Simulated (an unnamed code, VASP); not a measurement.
# Two plane-wave programs on V

```
CELL_PARAMETERS angstrom
-1.76639 1.76396 1.20720
1.76396 -1.76639 1.20720
3.15174 3.15174 -1.21166
ATOMIC_POSITIONS crystal
V 0.00007 0.99993 0.00000
V 0.74993 0.25007 0.50000
```

Alike in both runs: task single point; functional r2SCAN; k mesh 24 × 24 × 12; occupations fermi-dirac, width 0.05 eV; collinear spin.

|  | VASP | unnamed code |
| --- | --- | --- |
| version | VASP 6.6.1 | unnamed code |
| potentials or method | VASP PAW PBE potentials, release 64 (V_sv) | plane waves (500 eV) with PAW, scalar-relativistic |
| plane-wave cutoff (eV) | 520 | 500 |
| valence electrons in the cell | 26 | 26 |

```csv
,VASP,unnamed code,unnamed code less VASP
net moment per atom (μB),0.00,0.00,0.000
```

VASP's potentials were made for PBE, not for r2SCAN. The unnamed code's warnings: seeded moment not kept, stability check not made.

Cost of the runs:

- unnamed code: 140 s of wall time on 2 threads of an Intel Xeon Platinum 8488C (Sapphire Rapids), started by `dft run input.yaml --threads 2 --pin off --max-ram 6144MiB --backend cpu --events-out ev --progress --plain --runs-dir out`.

Each run was timed once on a shared host, so it is rough. A run may also have computed things that aren't shown. The unnamed code was a development build.
